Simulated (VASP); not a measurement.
# Ni in VASP: a series of runs

Runs on Ni. Level: LDA. Tasks: single point, relaxation of the atoms.

All numbers are computed with VASP 6.6.1; they aren't measurements. Logs are shortened: lines on timing, memory, paths and dates and some standing lists are left out, and cuts for length are marked.

### Step 1. The cell of the first run

The structure is monoclinic, space group P2_1/m (No. 11). Conventional cell: a = 2.354 Å, b = 3.844 Å, c = 2.354 Å, α = 90.00°, β = 109.47°, γ = 90.00°. Ni (site symmetry m) has 14 Ni at 2.29 to 2.81 Å within 3.0 Å.

### Step 2. Single point, LDA (atoms displaced along a vibrational mode)

Contents of INCAR:

```
  PREC = Accurate
  ENCUT = 520
  EDIFF = 1E-7
  ISMEAR = 0
  SIGMA = 0.15
  LREAL = F
  LASPH = T
  NELM = 80
  ALGO = Fast
  ISIF = 2
  LWAVE = F
  LCHARG = F
  GGA = CA
  NBANDS = 17
```

Contents of KPOINTS:

```
regular mesh
0
Gamma
  20 20 12
```

Contents of POSCAR:

```
Ni
1.0
   -1.3590661858      1.3590661858      1.3590661858
    1.3590661858     -1.3590661858      1.3590661858
    2.7181323716      2.7181323716      0.0000000000
Ni
2
Direct
   -0.0049219893     -0.0365035135      0.0000000000
    0.5049219893      0.5365035135      0.5000000000
```

Potentials or basis: VASP PAW LDA potentials, release 64 (Ni).

On the command line:

```console
$ cat potpaw_LDA.64/Ni/POTCAR > POTCAR
$ mpirun -np 1 vasp_std > vasp.out
```

OUTCAR:

```text
PREC = Accurate
   ENCUT = 520
   EDIFF = 1E-7
   ISMEAR = 0
   LREAL = F
   LASPH = T
   NELM = 80
   ISIF = 2
   GGA = CA

 ion  position               nearest neighbor table
   1  0.995  0.963  0.000-   2 2.29   2 2.29   2 2.42   2 2.42   2 2.64   2 2.64   2 2.81   2 2.81

   2  0.505  0.537  0.500-   1 2.29   1 2.29   1 2.42   1 2.42   1 2.64   1 2.64   1 2.81   1 2.81

  LATTYP: Found a base centered orthorhombic cell.
 ALAT       =     2.7181323716
 B/A-ratio  =     1.4142135624
 C/A-ratio  =     1.4142135624

  Lattice vectors:

 A1 = (  -1.3590661858,   1.3590661858,   1.3590661858)
 A2 = (   1.3590661858,  -1.3590661858,   1.3590661858)
 A3 = (   2.7181323716,   2.7181323716,   0.0000000000)

Analysis of symmetry for initial positions (statically):
=====================================================================
 Subroutine PRICEL returns:
 Original cell was already a primitive cell.

 Routine SETGRP: Setting up the symmetry group for a
 base centered orthorhombic supercell.

 Subroutine GETGRP returns: Found  4 space group operations
 (whereof  2 operations were pure point group operations)
 out of a pool of  8 trial point group operations.

The static configuration has the point symmetry C_1h.
 The point group associated with its full space group is C_2h.

Analysis of symmetry for dynamics (positions and initial velocities):
=====================================================================
 Subroutine PRICEL returns:
 Original cell was already a primitive cell.

 Routine SETGRP: Setting up the symmetry group for a
 base centered orthorhombic supercell.

 Subroutine GETGRP returns: Found  4 space group operations
 (whereof  2 operations were pure point group operations)
 out of a pool of  8 trial point group operations.

The dynamic configuration has the point symmetry C_1h.
 The point group associated with its full space group is C_2h.

 Subroutine INISYM returns: Found  4 space group operations
 (whereof  2 operations are pure point group operations),
 and found     1 'primitive' translations

----------------------------------------------------------------------------------------

                                     Primitive cell

  volume of cell :      20.0822

  direct lattice vectors                    reciprocal lattice vectors
    -1.359066186  1.359066186  1.359066186    -0.183949835  0.183949835  0.367899669
     1.359066186 -1.359066186  1.359066186     0.183949835 -0.183949835  0.367899669
     2.718132372  2.718132372  0.000000000     0.183949835  0.183949835  0.000000000

  length of vectors
     2.353971685  2.353971685  3.844019664     0.450583233  0.450583233  0.260144351

  position of ions in fractional coordinates (direct lattice)
     0.995078011  0.963496486  0.000000000
     0.504921989  0.536503514  0.500000000

  ion indices of the primitive-cell ions
   primitive index   ion index
                 1           1
                 2           2

----------------------------------------------------------------------------------------

 KPOINTS: regular mesh

Automatic generation of k-mesh.
 Grid dimensions read from file:
 generate k-points for:   20   20   12

 Generating k-lattice:

  Cartesian coordinates                     Fractional coordinates (reciprocal lattice)
    -0.009197492  0.009197492  0.018394983     0.050000000  0.000000000  0.000000000
     0.009197492 -0.009197492  0.018394983     0.000000000  0.050000000  0.000000000
     0.015329153  0.015329153  0.000000000     0.000000000  0.000000000  0.083333333

  Length of vectors
     0.022529162  0.022529162  0.021678696

  Shift w.r.t. Gamma in fractional coordinates (k-lattice)
     0.000000000  0.000000000  0.000000000

 Subroutine IBZKPT returns following result:
 ===========================================

 Found   1414 irreducible k-points:

 Following reciprocal coordinates:
            Coordinates               Weight
  0.000000  0.000000  0.000000      1.000000
  0.050000  0.000000  0.000000      2.000000
  0.000000  0.050000  0.000000      2.000000
  0.100000  0.000000  0.000000      2.000000
  0.000000  0.100000  0.000000      2.000000
  0.150000  0.000000  0.000000      2.000000
[... 16 lines left out ...]
  0.100000  0.050000  0.000000      2.000000
  0.050000  0.100000  0.000000      2.000000
 [... further k-points ...]
   k-points           NKPTS =   1414   k-points in BZ     NKDIM =   1414   number of bands    NBANDS=     17
   number of dos      NEDOS =    301   number of ions     NIONS =      2
   total plane-waves  NPLWV =   9720
   dimension x,y,z NGX =    18 NGY =   18 NGZ =   30
   dimension x,y,z NGXF=    36 NGYF=   36 NGZF=   60
   ions per type =               2
   NGX,Y,Z   is equivalent  to a cutoff of  12.71, 12.71, 12.97 a.u.
   NGXF,Y,Z  is equivalent  to a cutoff of  25.42, 25.42, 25.95 a.u.
 SYSTEM =  unknown system
   PREC   = accura    normal or accurate (medium, high low for compatibility)
[... 31 lines left out ...]
  Thomas-Fermi vector in A             =   2.726430
   LORBIT       =      0    0 simple, 1 ext, 2 COOP (PROOUT), +10 PAW based schemes
   GGA     = CA    functional components
   LHFCALC =     F    Hartree Fock is set to
   AEXX    =    0.0000 exact exchange contribution
   IVDW    =     0    specifies the selected vdW correction
   LEPSILON=     F    determine dielectric tensor
   LRPA    =     F    only Hartree local field effects (RPA)
 non-spin polarized calculation
 RMM-DIIS sequential band-by-band and
 Gauss-broadening in eV      SIGMA  =   0.15
  energy-cutoff  :      520.00
  volume of cell :       20.08
 maximum number of plane-waves:       554
 NGX is ok and might be reduce to    18
   NGX =  9   NGY =  9   NGZ = 15

 number of electron      20.0000012 magnetization

 Free energy of the ion-electron system (eV)
  ---------------------------------------------------
  ext. energy  EPLUGINS =         0.00000000
  ---------------------------------------------------
  free energy    TOTEN  =       -12.95162284 eV

  energy without entropy =      -12.90911882  energy(sigma->0) =      -12.93037083

 E-fermi :  10.0573     XC(G=0): -14.0897

 val. band max:       10.0561669196   @ k =  -0.0500   0.0500   0.2500
 cond. band min:      10.0578770324   @ k =   0.4500   0.2500   0.5000
 fundamental gap:      0.0017101128
 Fermi energy:        10.0573032952

 k-point     1 :       0.0000    0.0000    0.0000
  band No.  band energies     occupation
      1       0.6959      2.00000
      2       5.2240      2.00000
      3       6.8639      2.00000
      4       7.8477      2.00000
      5       7.9251      2.00000
      6       7.9532      2.00000
[... 9 lines left out ...]
     16      35.0075      0.00000
     17      37.6052      0.00000

 k-point     2 :       0.0500    0.0000    0.0000
  band No.  band energies     occupation
      1       0.7786      2.00000
      2       5.2773      2.00000
      3       6.8714      2.00000
      4       7.8345      2.00000
      5       7.9424      2.00000
      6       7.9662      2.00000
[... 9 lines left out ...]
     16      35.5062      0.00000
     17      37.2776      0.00000

 k-point     3 :       0.0000    0.0500    0.0000
  band No.  band energies     occupation
      1       0.7785      2.00000
      2       5.2763      2.00000
      3       6.8726      2.00000
      4       7.8844      2.00000
      5       7.9155      2.00000
      6       7.9460      2.00000
[... 9 lines left out ...]
     16      35.6646      0.00000
     17      37.2984      0.00000

 k-point     4 :       0.1000    0.0000    0.0000
  band No.  band energies     occupation
      1       1.0245      2.00000
      2       5.4316      2.00000
      3       6.8895      2.00000
      4       7.7936      2.00000
      5       7.9076      2.00000
      6       8.0902      2.00000
[... 9 lines left out ...]
     16      35.4438      0.00000
     17      36.0678      0.00000
[... 343 lines left out ...]
      1       0.9155      2.00000
      2       5.3637      2.00000
      3       6.8372      2.00000
      4       7.8606      2.00000
      5       7.9474      2.00000
      6       7.9688      2.00000
[... 9 lines left out ...]
     16      36.1241      0.00000
     17      36.4452      0.00000

 k-point    23 :       0.1000    0.0500    0.0000
  band No.  band energies     occupation
      1       1.2135      2.00000
      2       5.5464      2.00000
      3       6.8181      2.00000
      4       7.8240      2.00000
      5       7.9275      2.00000
      6       8.0921      2.00000
[... 9 lines left out ...]
     16      34.7371      0.00000
     17      36.2194      0.00000

 k-point    24 :       0.0500    0.1000    0.0000
  band No.  band energies     occupation
      1       1.2131      2.00000
      2       5.5429      2.00000
      3       6.8229      2.00000
      4       7.8713      2.00000
      5       7.9383      2.00000
      6       8.0426      2.00000
[... 9 lines left out ...]
     16      34.7906      0.00000
     17      36.1760      0.00000

 [... further k-points ...]

------------------------ aborting loop because EDIFF is reached ----------------------------------------

  FORCE on cell =-STRESS in cart. coord.  units (eV):
  Direction    XX          YY          ZZ          XY          YZ          ZX
  --------------------------------------------------------------------------------------
  -------------------------------------------------------------------------------------
  Total        0.1840559      0.1840559     -0.0407353      0.0567514      0.0598576     -0.0598576
  in kB       14.6841380     14.6841380     -3.2499004      4.5276731      4.7754932     -4.7754907
  external PRESSURE =       8.7061252 kB  Pullay stress =       0.0000000 kB

 VOLUME and BASIS-vectors are now :
 -----------------------------------------------------------------------------
  energy-cutoff  :      520.00
  volume of cell :       20.08
      direct lattice vectors                 reciprocal lattice vectors
    -1.359066186  1.359066186  1.359066186    -0.183949835  0.183949835  0.367899669
     1.359066186 -1.359066186  1.359066186     0.183949835 -0.183949835  0.367899669
     2.718132372  2.718132372  0.000000000     0.183949835  0.183949835  0.000000000

 POSITION                                       TOTAL-FORCE (eV/Angst)
 -----------------------------------------------------------------------------------
     -0.04292      0.04292      2.66183        -0.016883      0.016883      0.570341
      1.40199      1.31614      1.41537         0.016883     -0.016883     -0.570341
 -----------------------------------------------------------------------------------
    total drift:                               -0.000000     -0.000000      0.000000

  FREE ENERGIE OF THE ION-ELECTRON SYSTEM (eV)
  ---------------------------------------------------
  free  energy   TOTEN  =       -12.9516228384 eV

  energy  without entropy=      -12.9091188166  energy(sigma->0) =      -12.93037083
```

Wall time 3.3 min (1 thread of Intel Xeon 6975P-C (Granite Rapids), shared host); peak memory 0.47 GiB.

Results:

```
Free energy            : -12.9516 eV
Pressure               : 0.9 GPa
Largest force          : 0.571 eV/Å
Band gap on the k mesh : zero (bands 10 and 11 overlap by 0.91 eV)
```

Forces in eV/Å, atoms in the order of the input:
```
Ni  -0.017  0.017  0.570
Ni   0.017 -0.017 -0.570
```

Levels at points of the mesh, in eV from the Fermi level:
```csv
k point,band 7,band 8,band 9,band 10,band 11,band 12,band 13,band 14
"(0.00, 0.00, 0.00)",-0.69,-0.64,-0.63,-0.43,0.27,0.39,7.36,20.00
"(0.50, 0.00, 0.00)",-1.09,-0.45,-0.43,-0.23,2.20,2.36,11.41,11.62
"(0.00, 0.50, 0.00)",-1.03,-0.57,-0.38,-0.30,1.91,2.67,10.73,11.49
"(0.50, 0.50, 0.00)",-0.19,0.12,0.20,0.43,0.67,7.22,10.42,10.43
"(0.00, 0.00, 0.50)",-0.96,-0.96,-0.85,-0.85,-0.45,-0.45,16.71,16.71
"(0.50, 0.00, 0.50)",-0.44,-0.44,0.25,0.25,0.44,0.44,7.35,7.35
"(0.00, 0.50, 0.50)",-0.51,-0.51,0.09,0.09,0.76,0.76,7.26,7.26
"(0.50, 0.50, 0.50)",-0.97,-0.97,0.32,0.32,5.12,5.12,8.12,8.12
```

Caveat: the cell differs from its parent crystal (atoms displaced along a vibrational mode); the run has no spin polarisation.

### Step 3. Single point, LDA (atoms displaced along a vibrational mode)

Contents of INCAR:

```
SYSTEM = Ni
PREC = Accurate ; ENCUT = 520
EDIFF = 1E-6 ; ISMEAR = 0
SIGMA = 0.15 ; LREAL = .FALSE.
LASPH = .TRUE. ; NELM = 80
ALGO = Fast ; ISIF = 2
LWAVE = .FALSE. ; LCHARG = .FALSE.
NBANDS = 17
```

Contents of KPOINTS:

```
Automatic mesh
0
G
  20 20 12
  0 0 0
```

Contents of POSCAR:

```
Ni
1.0
   -1.3590661858      1.3590661858      1.3590661858
    1.3590661858     -1.3590661858      1.3590661858
    2.7181323716      2.7181323716      0.0000000000
Ni
2
Direct
    0.0266335205     -0.0680590232      0.0000000000
    0.4733664795      0.5680590232      0.5000000000
```

Potentials or basis: VASP PAW LDA potentials, release 64 (Ni).

On the command line:

```console
$ cat potpaw_LDA.64/Ni/POTCAR > POTCAR
$ mpirun -np 1 vasp_std > vasp.out
```

Run time: 2.9 min. Hardware: 1 thread of Intel Xeon 6975P-C (Granite Rapids), shared host; peak memory 0.47 GiB.

The run converged. Its results:

```
Free energy            : -12.9499 eV
Pressure               : 1.5 GPa
Largest force          : 0.475 eV/Å
Band gap on the k mesh : zero (bands 10 and 11 overlap by 0.66 eV)
```

Forces in eV/Å, atoms in the order of the input:
```
Ni   0.050 -0.050  0.469
Ni  -0.050  0.050 -0.469
```

Stress tensor (GPa, compression positive):
```
 3.68 -1.72 -1.33
-1.72  3.68  1.33
-1.33  1.33 -2.98
```

Levels at points of the mesh, in eV from the Fermi level:
```tsv
k point	band 8	band 9	band 10	band 11	band 12	band 13
(0.00, 0.00, 0.00)	-0.84	-0.74	-0.34	0.19	0.24	7.32
(0.50, 0.00, 0.00)	-0.49	-0.20	-0.05	2.02	2.49	10.92
(0.00, 0.50, 0.00)	-0.38	-0.36	-0.11	1.59	2.97	10.00
(0.50, 0.50, 0.00)	0.05	0.24	0.32	1.55	6.38	10.40
(0.00, 0.00, 0.50)	-1.22	-0.80	-0.80	-0.26	-0.26	16.69
(0.50, 0.00, 0.50)	-0.48	0.04	0.04	0.59	0.59	7.28
(0.00, 0.50, 0.50)	-0.68	-0.08	-0.08	1.12	1.12	7.01
(0.50, 0.50, 0.50)	-0.80	0.29	0.29	4.28	4.28	8.86
```

Caveat: the cell differs from its parent crystal (atoms displaced along a vibrational mode); the run has no spin polarisation. Spin polarisation is off, so any magnetic state and its effect on volume and gap are missing.

### Step 4. Single point, LDA (atoms displaced along a vibrational mode)

Contents of INCAR:

```
SYSTEM = Ni
PREC = Accurate
ENCUT = 520
EDIFF = 1E-6
ISMEAR = 0
SIGMA = 0.15
LREAL = .False.
LASPH = .True.
NELM = 100
ALGO = Fast
ISIF = 2
LWAVE = .False.
LCHARG = .False.
GGA = CA
NBANDS = 17
```

Contents of KPOINTS:

```
Automatic mesh
0
Gamma
  20 20 12
  0 0 0
```

Contents of POSCAR:

```
Ni
1.0
   -1.3590661858      1.3590661858      1.3590661858
    1.3590661858     -1.3590661858      1.3590661858
    2.7181323716      2.7181323716      0.0000000000
Ni
2
Direct
   -0.0463842820     -0.0779658062      0.0000000000
    0.5463842820      0.5779658062      0.5000000000
```

On the command line:

```console
$ cat potpaw_LDA.64/Ni/POTCAR > POTCAR
$ mpirun -np 1 vasp_std > vasp.out
```

Run time: 3.1 min. Hardware: 1 thread of Intel Xeon 6975P-C (Granite Rapids), shared host; peak memory 0.47 GiB.

The run converged. Its results:

* Free energy: -12.7118 eV
* Pressure: 6.5 GPa
* Largest force: 1.491 eV/Å
* Band gap on the k mesh: zero (bands 10 and 11 overlap by 0.89 eV)

Forces on the atoms (eV/Å):
```
Ni  -0.075  0.075  1.487
Ni   0.075 -0.075 -1.487
```

Stress tensor (GPa, compression positive):
```
10.23  7.68 -1.32
 7.68 10.23  1.32
-1.32  1.32 -0.86
```

Levels at points of the mesh, in eV from the Fermi level:
```csv
k point,band 8,band 9,band 10,band 11,band 12,band 13
"(0.00, 0.00, 0.00)",-0.72,-0.71,-0.50,0.09,0.26,7.36
"(0.50, 0.00, 0.00)",-0.52,-0.32,-0.15,1.74,2.79,10.52
"(0.00, 0.50, 0.00)",-0.76,-0.51,-0.20,1.50,3.10,9.83
"(0.50, 0.50, 0.00)",-0.20,0.21,0.40,0.67,7.19,10.43
"(0.00, 0.00, 0.50)",-1.00,-0.57,-0.57,-0.39,-0.39,16.69
"(0.50, 0.00, 0.50)",-0.47,-0.04,-0.04,0.87,0.87,7.17
"(0.00, 0.50, 0.50)",-0.53,-0.05,-0.05,1.30,1.30,6.90
"(0.50, 0.50, 0.50)",-0.43,0.30,0.30,5.10,5.10,8.12
```

Caveat: the cell differs from its parent crystal (atoms displaced along a vibrational mode); the cell stands under pressure; the run has no spin polarisation; forces of over 1 eV/Å act on the atoms, so gaps and moduli don't describe the material at rest. Spin polarisation is off, so any magnetic state and its effect on volume and gap are missing.

### Step 5. Relaxation of the atoms, LDA

Edit INCAR of step 4 so:

```diff
@@ -8,3 +8,3 @@
 LASPH = .True.
-NELM = 100
+NELM = 80
 ALGO = Fast
@@ -13,3 +13,4 @@
 LCHARG = .False.
-GGA = CA
-NBANDS = 17
+IBRION = 2
+NSW = 70
+EDIFFG = -0.01
```

KPOINTS is that of step 4.

Contents of POSCAR:

```
Ni
1.0
   -1.3590661858      1.3590661858      1.3590661858
    1.3590661858     -1.3590661858      1.3590661858
    2.7181323716      2.7181323716      0.0000000000
Ni
2
Direct
    0.0315555098     -0.0315555098      0.0000000000
    0.4684444902      0.5315555098      0.5000000000
```

On the command line:

```console
$ cat potpaw_LDA.64/Ni/POTCAR > POTCAR
$ mpirun -np 1 vasp_std > vasp.out
```

It took 6.7 min on 1 thread of Oxide Virtual Turin-like, shared host; peak memory 0.26 GiB.

The run converged. Its results:

```
Free energy                  : -12.9845 eV
Energy gained by relaxing    : 0.2 meV/atom
Ionic steps                  : 4
Pressure after relaxing      : 0.4 GPa
Largest force after relaxing : 0.006 eV/Å
Band gap on the k mesh       : zero (bands 10 and 11 overlap by 0.81 eV)
```

Forces in eV/Å, atoms in the order of the input:
```
Ni   0.004 -0.004  0.000
Ni  -0.004  0.004  0.000
```

Stress tensor (GPa, compression positive):
```
 1.08 -1.27  0.00
-1.27  1.08  0.00
 0.00  0.00 -1.08
```

The path:
```
step  energy change (eV)  largest force (eV/Å)  pressure (GPa)
   1              0.0000                0.0210            0.79
   2              0.0000                0.0170            0.20
   3             -0.0002                0.0137            0.29
   4             -0.0003                0.0060            0.36
```

Final structure:
```
Ni
1.0
    -1.35907    1.35907    1.35907
     1.35907   -1.35907    1.35907
     2.71813    2.71813    0.00000
Ni
2
Direct
  0.02893 0.97107 0.00000
  0.47107 0.52893 0.50000
```

Levels at points of the mesh, in eV from the Fermi level:
```csv
k point,band 8,band 9,band 10,band 11,band 12,band 13
"(0.00, 0.00, 0.00)",-0.74,-0.66,-0.36,0.25,0.35,7.34
"(0.50, 0.00, 0.00)",-0.40,-0.31,-0.29,2.00,2.56,10.88
"(0.50, 0.50, 0.00)",0.16,0.21,0.40,1.03,6.93,10.32
"(0.00, 0.00, 0.50)",-1.06,-0.90,-0.90,-0.37,-0.37,16.71
"(0.50, 0.00, 0.50)",-0.48,0.10,0.10,0.65,0.65,7.29
"(0.50, 0.50, 0.50)",-1.04,0.31,0.31,4.83,4.83,8.39
```

Caveat: the run has no spin polarisation.

### Step 6. Summary

| task | cell | gap on the mesh (eV) | pressure (GPa) | largest force (eV/Å) |
| --- | --- | --- | --- | --- |
| single point | as given, atomic positions A | none | 0.9 | 0.57 |
| single point | as given, atomic positions B | none | 1.5 | 0.47 |
| single point | as given, atomic positions C | none | 6.5 | 1.49 |
| relaxation of the atoms | atoms relaxed, atomic positions D | none | 0.4 | 0.01 |

Alike in all rows: level LDA; potentials or basis VASP PAW LDA potentials, release 64 (Ni); no spin polarisation; k mesh 20 × 20 × 12; cutoff (eV) 520; smearing gaussian 0.15 eV.

Caveats: the run has no spin polarisation; the cell stands under pressure (at least some runs); forces of over 1 eV/Å act on the atoms, so gaps and moduli don't describe the material at rest (at least some runs).

Total energies depend on the potentials used, so only differences within one code and one set of settings carry meaning.
